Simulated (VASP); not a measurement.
Write the native input for VASP 6.6.1 that does the following.

```
Task                   : electric field gradients
Functional             : LDA
Potentials or basis    : VASP PAW LDA potentials, release 64 (Be)
Cutoff                 : 520 eV
k mesh                 : 20 × 20 × 20
Occupations            : fermi-dirac, width 0.08 eV
Spin                   : no spin polarisation
Dipole correction      : no
Further INCAR settings : ALGO = Normal; EDIFF = 1e-08; NBANDS = 7
```

The structure of Be lies in POSCAR:

```
Be
1.0
    0.0000000000      1.5789469876      1.5789469876
    1.5789469876      0.0000000000      1.5789469876
    1.5789469876      1.5789469876      0.0000000000
Be
1
Direct
    0.0000000000      0.0000000000      0.0000000000
```

These files were run (other wordings do the same):

INCAR

```
SYSTEM = Be
PREC = Accurate
ENCUT = 520
EDIFF = 1E-8
ISMEAR = -1
SIGMA = 0.08
LREAL = .False.
LASPH = .True.
NELM = 100
ALGO = Normal
ISIF = 2
LWAVE = .False.
LCHARG = .False.
LEFG = .True.
NBANDS = 7
```

KPOINTS

```
regular mesh
0
Gamma
  20 20 20
  0 0 0
```

Potentials or basis: VASP PAW LDA potentials, release 64 (Be).

Launch:

```bash
$ cat potpaw_LDA.64/Be/POTCAR > POTCAR
$ mpirun -np 1 vasp_std > vasp.out
```

It gave:

* Pressure: -5.5 GPa
* Band gap on the k mesh: zero (band 1 reaches 8.23 eV, above the bottom of band 2 at 7.23 eV)

Caveat: without QUAD_EFG the Cq values of the log hold for a quadrupole moment of 1 mb, not for the nuclei.

Wall time 11 s on 1 thread of Intel Xeon 6975P-C, with other jobs on the host, peak memory 0.12 GiB.
